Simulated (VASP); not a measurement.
Wanted: the native input for a VASP 6.6.1 run.

* Task: single point
* Functional: r2SCAN
* Potentials or basis: VASP PAW PBE potentials, release 64 (Ga_d, As)
* Cutoff: 550 eV
* k mesh: 8 × 8 × 8
* Occupations: gaussian, width 0.01 eV
* Spin: non-collinear spin, zero start, spin-orbit coupling
* Starting moments: [[0.0, 0.0, 0.0], [0.0, 0.0, 0.0]] μB
* Dipole correction: no
* Further INCAR settings: ALGO = Normal; EDIFF = 1e-06; NBANDS = 30

Crystal: GaAs.

```
CELL_PARAMETERS angstrom
0.02181 2.82668 2.80487
2.82668 0.02181 2.80487
2.84849 2.84849 0.00000
ATOMIC_POSITIONS crystal
Ga 0.00107 0.00107 0.99893
As 0.24893 0.24893 0.25107
```

These files were run (other wordings do the same):

POSCAR

```
GaAs
1.0
    0.0218077524      2.8266787920      2.8048710396
    2.8266787920      0.0218077524      2.8048710396
    2.8484865444      2.8484865444      0.0000000000
Ga As
1 1
Direct
    0.0010704227      0.0010704227     -0.0010704227
    0.2489295773      0.2489295773      0.2510704227
```

INCAR.step1

```
SYSTEM = GaAs
PREC = Accurate
ENCUT = 550
ISMEAR = 0
SIGMA = 0.01
LREAL = .FALSE.
LASPH = .TRUE.
NELM = 200
MAGMOM = 0 0 0 0 0 0
LSORBIT = .TRUE.
GGA_COMPAT = .FALSE.
NBANDS = 30
GGA = PE
ALGO = Normal
EDIFF = 1E-5
LWAVE = .TRUE.
LCHARG = .FALSE.
```

INCAR.step2

```
SYSTEM = GaAs
PREC = Accurate
ENCUT = 550
EDIFF = 1E-6
ISMEAR = 0
SIGMA = 0.01
LREAL = .FALSE.
LASPH = .TRUE.
NELM = 200
ALGO = Normal
ISIF = 2
LWAVE = .FALSE.
LCHARG = .FALSE.
MAGMOM = 0 0 0 0 0 0
LORBIT = 11
LSORBIT = .TRUE.
GGA_COMPAT = .FALSE.
LORBMOM = .TRUE.
METAGGA = R2SCAN
LMIXTAU = .TRUE.
NBANDS = 30
ISTART = 1
```

KPOINTS

```
Automatic mesh
0
G
  8 8 8
  0 0 0
```

Potentials or basis: VASP PAW PBE potentials, release 64 (Ga_d, As).

The run is started by

```bash
$ cat potpaw_PBE.64/Ga_d/POTCAR potpaw_PBE.64/As/POTCAR > POTCAR
$ cp INCAR.step1 INCAR
$ mpirun -np 1 vasp_ncl > vasp.out
$ cp INCAR.step2 INCAR
$ mpirun -np 1 vasp_ncl > vasp.out
```

It gave:

- Pressure: 1.2 GPa
- Net moment: 0.00 μB per cell
- Valence electrons inside the program's atomic spheres: Ga 11.65; As 2.88

Caveat: the PAW data sets were made with another functional, which shifts forces and pressure a little.

It took 22 min on 1 thread of AMD EPYC 9R45 96-Core Processor (Zen 5), on a shared host, peak memory 0.54 GiB.
